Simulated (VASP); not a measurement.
Wanted: the native input for a VASP 6.6.1 run.

* Task: single point
* Functional: PBEsol
* Potentials or basis: VASP PAW PBE potentials, release 64 (Si, Cu)
* Cutoff: 520 eV
* k mesh: 2 × 2 × 2
* Occupations: fermi-dirac, width 0.02 eV
* Spin: collinear spin, zero start
* Starting moments: [0.0, 0.0, 0.0, 0.0, 0.0, 0.0, 0.0, 0.0, 0.0, 0.0, 0.0, 0.0, 0.0, 0.0, 0.0, 0.0, 0.0] μB
* Dipole correction: no
* Further INCAR settings: LREAL = Auto; ALGO = Normal; EDIFF = 1e-06; NBANDS = 56

The structure of CuSi16 (a cell with a defect) lies in POSCAR:

```
CuSi16
1.0
    0.0000000000      5.4300000000      5.4300000000
    5.4300000000      0.0000000000      5.4300000000
    5.4300000000      5.4300000000      0.0000000000
Si Cu
16 1
Direct
   -0.0128915285      0.0356488029     -0.0123047882
    0.1267135359      0.1307490792      0.1272553407
    0.0046705341     -0.0071000000      0.5004552486
    0.1266303867      0.1312005525      0.6133605893
    0.0065182320      0.5035771639      0.0072092081
    0.1112844383      0.6619046961      0.1120906998
    0.0064349908      0.5040165746      0.4801476980
    0.1354616943      0.6201600368      0.6210360958
    0.4999287293     -0.0069740331      0.0050860037
    0.6127527624      0.1313398711      0.1271291897
    0.4998174954     -0.0066252302      0.5003186004
    0.6318560773      0.1021242173      0.6322814917
    0.4793957643      0.5041732965      0.0070896869
    0.6203366483      0.6202677716      0.1360565378
    0.5076678637      0.4737500000      0.5082798343
    0.6202837937      0.6206121547      0.6210123389
    0.8318022099      0.5009882136      0.8324300184
```

One way to write it, as run:

INCAR

```
SYSTEM = CuSi16
PREC = Accurate ; ENCUT = 520
EDIFF = 1E-6 ; ISMEAR = -1
SIGMA = 0.02 ; LREAL = Auto
LASPH = .TRUE. ; NELM = 150
ALGO = Normal ; ISIF = 2
LWAVE = .FALSE. ; LCHARG = .TRUE.
ISPIN = 2 ; MAGMOM = 0 0 0 0 0 0 0 0 0 0 0 0 0 0 0 0 0
LORBIT = 11 ; LMAXMIX = 4
GGA = PS ; LELF = .TRUE.
LVHAR = .TRUE. ; NBANDS = 56
```

KPOINTS

```
regular mesh
0
G
  2 2 2
  0 0 0
```

Potentials or basis: VASP PAW PBE potentials, release 64 (Si, Cu).

Run with:

```bash
$ cat potpaw_PBE.64/Si/POTCAR potpaw_PBE.64/Cu/POTCAR > POTCAR
$ mpirun -np 1 vasp_std > vasp.out
```

It gave:

```
Pressure                                              : 2.2 GPa
Largest force                                         : 0.026 eV/Å
Net moment                                            : 0.00 μB per cell
Valence electrons inside the program's atomic spheres : Si 1.69, 1.70, 1.68 (each value once); Cu 10.18
```

Caveat: the k points lie up to 0.50 Å⁻¹ apart; no moment was typed at the start, so none could form; the PAW data sets were made with another functional, which shifts forces and pressure a little.

It took 6.7 min on 1 thread of AMD EPYC 9R45 96-Core Processor (Zen 5), with other jobs on the host, peak memory 0.69 GiB.
